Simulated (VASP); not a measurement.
# TiB2 (AlB2 type) (P6/mmm) in VASP: single point with PBE

Aim: the single point of TiB2 (AlB2 type) with PBE.

Everything below comes from runs of VASP 6.6.1. Logs are shortened: lines on timing, memory, paths and dates and some standing lists are left out, and cuts for length are marked.

## 1. The cell of the first run

It takes space group P6/mmm (No. 191, hexagonal). The conventional cell has a = 2.921 Å, b = 2.921 Å, c = 3.058 Å, α = 90.00°, β = 90.00°, γ = 120.00°. Ti (site symmetry 6/mmm) has 12 B at 2.28 Å and 8 Ti at 2.92 to 3.06 Å within 3.1 Å. Within 2.3 Å of B (site symmetry -6m2) lie 3 B at 1.69 Å and 6 Ti at 2.28 Å.

## 2. Single point, PBE (7.53 Å³/atom)

File INCAR:

```
SYSTEM = TiB2
ALGO = Normal
EDIFF = 1E-6
ENCUT = 500
GGA = PE
GGA_COMPAT = .False.
ISIF = 2
ISMEAR = -1
LASPH = .True.
LCHARG = .False.
LREAL = .False.
LWAVE = .False.
NBANDS = 16
NELM = 120
PREC = Accurate
SIGMA = 0.08
```

File KPOINTS:

```
k-points
0
Gamma
  11 11 9
  0 0 0
```

File POSCAR:

```
TiB2
1.0
    2.9208371006      0.0000000000      0.0000000000
   -1.4604185502      2.5295191294      0.0000000000
    0.0000000000      0.0000000000      3.0576460064
Ti B
1 2
Direct
    0.0000000000      0.0000000000      0.0000000000
    0.3333333333      0.6666666667      0.5000000000
    0.6666666667      0.3333333333      0.5000000000
```

Potentials or basis: VASP PAW PBE potentials, release 64 (Ti_sv, B).

Run with:

```bash
$ cat potpaw_PBE.64/Ti_sv/POTCAR potpaw_PBE.64/B/POTCAR > POTCAR
$ mpirun -np 1 vasp_std > vasp.out
```

OUTCAR:

```text
SYSTEM = TiB2
   EDIFF = 1E-6
   ENCUT = 500
   GGA = PE
   ISIF = 2
   ISMEAR = -1
   LASPH = .True.
   LREAL = .False.
   NELM = 120
   PREC = Accurate

 ion  position               nearest neighbor table
   1  0.000  0.000  0.000-   2 2.28   3 2.28   2 2.28   3 2.28   2 2.28   2 2.28   3 2.28   3 2.28
                             3 2.28   3 2.28   2 2.28   2 2.28
   2  0.333  0.667  0.500-   3 1.69   3 1.69   3 1.69   1 2.28   1 2.28   1 2.28   1 2.28   1 2.28
                             1 2.28
   3  0.667  0.333  0.500-   2 1.69   2 1.69   2 1.69   1 2.28   1 2.28   1 2.28   1 2.28   1 2.28
                             1 2.28

  LATTYP: Found a hexagonal cell.
 ALAT       =     2.9208371006
 C/A-ratio  =     1.0468389373

  Lattice vectors:

 A1 = (   2.9208371006,   0.0000000000,   0.0000000000)
 A2 = (  -1.4604185502,   2.5295191294,   0.0000000000)
 A3 = (   0.0000000000,   0.0000000000,   3.0576460064)

Analysis of symmetry for initial positions (statically):
=====================================================================
 Subroutine PRICEL returns:
 Original cell was already a primitive cell.

 Routine SETGRP: Setting up the symmetry group for a
 hexagonal supercell.

 Subroutine GETGRP returns: Found 24 space group operations
 (whereof 24 operations were pure point group operations)
 out of a pool of 24 trial point group operations.

The static configuration has the point symmetry D_6h.

Analysis of symmetry for dynamics (positions and initial velocities):
=====================================================================
 Subroutine PRICEL returns:
 Original cell was already a primitive cell.

 Routine SETGRP: Setting up the symmetry group for a
 hexagonal supercell.

 Subroutine GETGRP returns: Found 24 space group operations
 (whereof 24 operations were pure point group operations)
 out of a pool of 24 trial point group operations.

The dynamic configuration has the point symmetry D_6h.

 Subroutine INISYM returns: Found 24 space group operations
 (whereof 24 operations are pure point group operations),
 and found     1 'primitive' translations

----------------------------------------------------------------------------------------

                                     Primitive cell

  volume of cell :      22.5908

  direct lattice vectors                    reciprocal lattice vectors
     2.920837101  0.000000000  0.000000000     0.342367604  0.197666028  0.000000000
    -1.460418550  2.529519129  0.000000000     0.000000000  0.395332057  0.000000000
     0.000000000  0.000000000  3.057646006     0.000000000  0.000000000  0.327048978
[... 89 lines left out ...]
   NSW    =      0    number of steps for IOM
   IBRION =     -1    ionic relax: 0-MD 1-quasi-New 2-CG
   NFREE  =      0    steps in history (QN), initial steepest desc. (CG)
   ISIF   =      2    stress and relaxation
   ISYM   =      2    0-nonsym 1-usesym 2-fastsym
   POTIM  = 0.5000    time-step for ionic-motion
   TEBEG  =    0.0;   TEEND  =   0.0 temperature during run
   PSTRESS=    0.0 pullay stress
   NELECT =      18.0000    total number of electrons
   NUPDOWN=      -1.0000    fix difference up-down
   EMIN   =  10.00;   EMAX   =-10.00  energy-range for DOS
   EFERMI =   0.00;   METHOD = LEGACY
   ISMEAR =    -1;   SIGMA  =   0.08  broadening in eV -4-tet -1-fermi 0-gaus
   EFERMI_NEDOS =   21; number of points for ismear=-14 and -15
   IALGO  =     38    algorithm
   IMIX   =      4    mixing-type and parameters
     AMIX     =   0.40;   BMIX     =  1.00
     AMIX_MAG =   1.60;   BMIX_MAG =  1.00
  volume/ion in A,a.u.               =       7.53        50.82
  Fermi-wavevector in a.u.,A,eV,Ry     =   1.517708  2.868052 31.340162  2.303437
  Thomas-Fermi vector in A             =   2.626927
   LORBIT       =      0    0 simple, 1 ext, 2 COOP (PROOUT), +10 PAW based schemes
   GGA     = PE    functional components
   LHFCALC =     F    Hartree Fock is set to
   AEXX    =    0.0000 exact exchange contribution
   IVDW    =     0    specifies the selected vdW correction
   LEPSILON=     F    determine dielectric tensor
   LRPA    =     F    only Hartree local field effects (RPA)
 non-spin polarized calculation
  energy-cutoff  :      500.00
  volume of cell :       22.59
 maximum number of plane-waves:       600
 NGX is ok and might be reduce to    24
   NGX = 11   NGY = 11   NGZ = 11

 number of electron      17.9999998 magnetization

 Free energy of the ion-electron system (eV)
  ---------------------------------------------------
  ext. energy  EPLUGINS =         0.00000000
  ---------------------------------------------------
  free energy    TOTEN  =       -24.07128343 eV

  energy without entropy =      -24.06500158  energy(sigma->0) =      -24.06814250

 E-fermi :  11.4038     XC(G=0): -13.3972

 val. band max:       11.3963367577   @ k =   0.0909  -0.0000   0.3333
 cond. band min:      11.4204466878   @ k =   0.1818   0.1818   0.1111
 fundamental gap:      0.0241099301
 Fermi energy:        11.4038389660

 k-point     1 :       0.0000    0.0000    0.0000
  band No.  band energies     occupation
      1     -45.1701      2.00000
      2     -21.5320      2.00000
      3     -21.1555      2.00000
      4     -21.1555      2.00000
      5      -2.7183      2.00000
      6       8.4328      2.00000
[... 433 lines left out ...]
      3     -21.4325      2.00000
      4     -21.2282      2.00000
      5      -1.3865      2.00000
      6       6.1515      2.00000
[... 8 lines left out ...]
     15      20.4701      0.00000
     16      21.5155      0.00000

 [... further k-points ...]

------------------------ aborting loop because EDIFF is reached ----------------------------------------

  FORCE on cell =-STRESS in cart. coord.  units (eV):
  Direction    XX          YY          ZZ          XY          YZ          ZX
  --------------------------------------------------------------------------------------
  -------------------------------------------------------------------------------------
  Total        5.8212366      5.8212366      5.8053151      0.0000000      0.0000000     -0.0000000
  in kB      412.8509879    412.8509879    411.7218046      0.0000000      0.0000000     -0.0000000
  external PRESSURE =     412.4745935 kB  Pullay stress =       0.0000000 kB

 VOLUME and BASIS-vectors are now :
 -----------------------------------------------------------------------------
  energy-cutoff  :      500.00
  volume of cell :       22.59
      direct lattice vectors                 reciprocal lattice vectors
     2.920837101  0.000000000  0.000000000     0.342367604  0.197666028  0.000000000
    -1.460418550  2.529519129  0.000000000     0.000000000  0.395332057  0.000000000
     0.000000000  0.000000000  3.057646006     0.000000000  0.000000000  0.327048978

 POSITION                                       TOTAL-FORCE (eV/Angst)
 -----------------------------------------------------------------------------------
      0.00000      0.00000      0.00000        -0.000000      0.000000      0.000000
     -0.00000      1.68635      1.52882        -0.000000      0.000000     -0.000000
      1.46042      0.84317      1.52882         0.000000     -0.000000      0.000000
 -----------------------------------------------------------------------------------
    total drift:                               -0.000000      0.000000      0.000000

  FREE ENERGIE OF THE ION-ELECTRON SYSTEM (eV)
  ---------------------------------------------------
  free  energy   TOTEN  =       -24.0712834258 eV

  energy  without entropy=      -24.0650015787  energy(sigma->0) =      -24.06814250
```

OSZICAR:

```text
N       E                     dE             d eps       ncg     rms          rms(c)
DAV:   1     0.121837340043E+03    0.12184E+03   -0.87475E+03  2560   0.128E+03
DAV:   2    -0.224414927836E+02   -0.14428E+03   -0.13938E+03  2744   0.343E+02
DAV:   3    -0.292038396176E+02   -0.67623E+01   -0.67111E+01  3664   0.725E+01
DAV:   4    -0.293395564578E+02   -0.13572E+00   -0.13563E+00  3152   0.926E+00
DAV:   5    -0.293424423983E+02   -0.28859E-02   -0.28859E-02  3608   0.113E+00    0.202E+01
DAV:   6    -0.240373466884E+02    0.53051E+01   -0.18255E+01  3656   0.512E+01    0.477E+00
DAV:   7    -0.240576565894E+02   -0.20310E-01   -0.85746E-01  2704   0.996E+00    0.420E+00
DAV:   8    -0.240694331216E+02   -0.11777E-01   -0.80170E-02  3976   0.237E+00    0.810E-01
DAV:   9    -0.240714222647E+02   -0.19891E-02   -0.11194E-02  3160   0.130E+00    0.175E-01
DAV:  10    -0.240714831734E+02   -0.60909E-04   -0.31775E-03  3288   0.737E-01    0.186E-01
DAV:  11    -0.240712874743E+02    0.19570E-03   -0.48706E-04  3456   0.254E-01    0.705E-02
DAV:  12    -0.240712829485E+02    0.45258E-05   -0.31191E-05  3080   0.507E-02    0.145E-02
DAV:  13    -0.240712834258E+02   -0.47729E-06   -0.17873E-06  3040   0.123E-02
   1 F= -.24071283E+02 E0= -.24068143E+02  d E =-.628185E-02
```

stdout:

```text
POSCAR found type information on POSCAR TiB
 POSCAR found :  2 types and       3 ions
 scaLAPACK will be used
 LDA part: xc-table for (Slater+PW92), standard interpolation
 POSCAR, INCAR and KPOINTS ok, starting setup
 FFT: planning ... GRIDC
 FFT: planning ... GRID_SOFT
 FFT: planning ... GRID
 WAVECAR not read
 entering main loop
```

Wall time 43 s (1 thread of Intel Xeon 8259CL, shared host); peak memory 0.15 GiB.

Results:

- Free energy: -24.0713 eV
- Pressure: 41.2 GPa
- Band gap on the k mesh: zero (bands 9 and 10 overlap by 0.62 eV)

Levels at points of the mesh, in eV from the Fermi level:
| k point | band 6 | band 7 | band 8 | band 9 | band 10 | band 11 | band 12 | band 13 |
| --- | --- | --- | --- | --- | --- | --- | --- | --- |
| (0.00, 0.00, 0.00) | -2.97 | -2.97 | -2.35 | -2.08 | 2.34 | 2.34 | 4.46 | 4.46 |

Caveat: the cell stands under pressure.

The gap in the log of VASP goes by the Fermi energy; the results here count the filled bands.